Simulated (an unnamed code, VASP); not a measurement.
**HfB: VASP beside the unnamed code**

File INCAR:

```
  PREC = Accurate
  ENCUT = 500
  EDIFF = 1E-6
  ISMEAR = 0
  SIGMA = 0.05
  LREAL = F
  LASPH = T
  NELM = 120
  ALGO = Normal
  ISIF = 2
  LWAVE = F
  LCHARG = F
  GGA = RE
  NBANDS = 14
  GGA_COMPAT = F
```

File KPOINTS:

```
Automatic mesh
0
Gamma
  8 8 8
```

Contents of POSCAR:

```
HfB
1.0
    0.0000000000      2.4606239987      2.4606239987
    2.4606239987      0.0000000000      2.4606239987
    2.4606239987      2.4606239987      0.0000000000
Hf B
1 1
Direct
    0.5000000000      0.5000000000      0.5000000000
    0.0000000000      0.0000000000      0.0000000000
```

Input for the unnamed code:

```yaml
crystal:
  lattice:
    - [0.0, 2.4606239987, 2.4606239987]
    - [2.4606239987, 0.0, 2.4606239987]
    - [2.4606239987, 2.4606239987, 0.0]
  atoms:
    - { symbol: Hf, position: [0.5, 0.5, 0.5] }
    - { symbol: B, position: [0.0, 0.0, 0.0] }
basis:
  ecutwfc: 420
  ecutrho_ratio: 4
kpoints:
  mp_grid: { grid: [8, 8, 8] }
hamiltonian:
  xc: revpbe
scf:
  occupations: { method: gaussian, width: 0.05 }
output:
  forces: true
  stress: true
  eigenvalues: true
```

Alike in both runs: task single point; functional revPBE; k mesh 8 × 8 × 8; occupations gaussian, width 0.05 eV; no spin polarisation.

|  | VASP | unnamed code |
| --- | --- | --- |
| version | VASP 6.6.1 | unnamed code |
| potentials or method | VASP PAW PBE potentials, release 64 (Hf_pv, B) | scalar-relativistic, plane waves, PAW |
| plane-wave cutoff (eV) | 500 | 420 |
| valence electrons in the cell | 13 | 29 |

The unnamed code gave:

| Item | Value |
| --- | --- |
| gap on the k mesh at the Fermi level (eV) | none |
| pressure (GPa) | -5.9 |

Task: Estimate VASP's values.

Result: gap on the k mesh at the Fermi level (eV): none; pressure (GPa): -6.0.

VASP's potentials were made for PBE, not for revPBE. A gap of «none» marks a metal or a gap that the smearing closes. VASP's potentials hold 13 valence electrons a cell and the unnamed code's 29, so a difference there can come from the potentials and not from the codes.

Spin-orbit coupling is off throughout.

Time and hardware:

|  | VASP | unnamed code |
| --- | --- | --- |
| wall time | not given | 0.44 s |
| run on | 1 core | 4 threads |
| processor | Intel Xeon 8259CL | Arm Neoverse V2 |
| launch command | `mpirun -np 1 vasp_std > vasp.out` | `dft run input.yaml --threads 4 --pin off --max-ram 8192MiB --backend cpu --events-out ev --progress --plain --runs-dir out` |

Each run was timed once on a shared host, so it is rough. A time includes anything else that the run computed. The unnamed code was a development build.
